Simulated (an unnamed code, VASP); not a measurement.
# Two plane-wave programs on BaF2

```
Ba F
1.0
     0.00000    3.04434    3.04434
     3.04434    0.00000    3.04434
     3.04434    3.04434    0.00000
Ba F
1 2
Direct
  0.00000 0.00000 0.00000
  0.25000 0.25000 0.25000
  0.75000 0.75000 0.75000
```

Alike in both runs: task single point; functional PBE; k mesh 6 × 6 × 6; occupations gaussian, width 0.02 eV; no spin polarisation.

```csv
,VASP,unnamed code
version,VASP 6.6.1,unnamed code
potentials or method,"VASP PAW PBE potentials, release 64 (Ba_sv, F_h), cutoff 1350 eV","scalar-relativistic, plane waves, PAW"
valence electrons in the cell,24,24
```

|  | VASP | unnamed code | unnamed code less VASP |
| --- | --- | --- | --- |
| gap on the k mesh at the Fermi level (eV) | 7.03 | 7.11 | +0.077 |
| least direct gap on the mesh (eV) | 7.12 | 7.20 | +0.089 |
| pressure (GPa) | 6.2 | 5.0 | -1.25 |

Neither program's run includes spin-orbit coupling.

How long it took:

- unnamed code: 2.6 s of wall time on 1 thread (processor not recorded), started by `dft run input.yaml --threads 1 --pin off --max-ram 1331MiB --backend cpu --events-out ev --progress --plain --runs-dir out`.

Each run was timed once on a shared host, so it is rough. A run may also have computed things that aren't shown. The unnamed code was a development build.
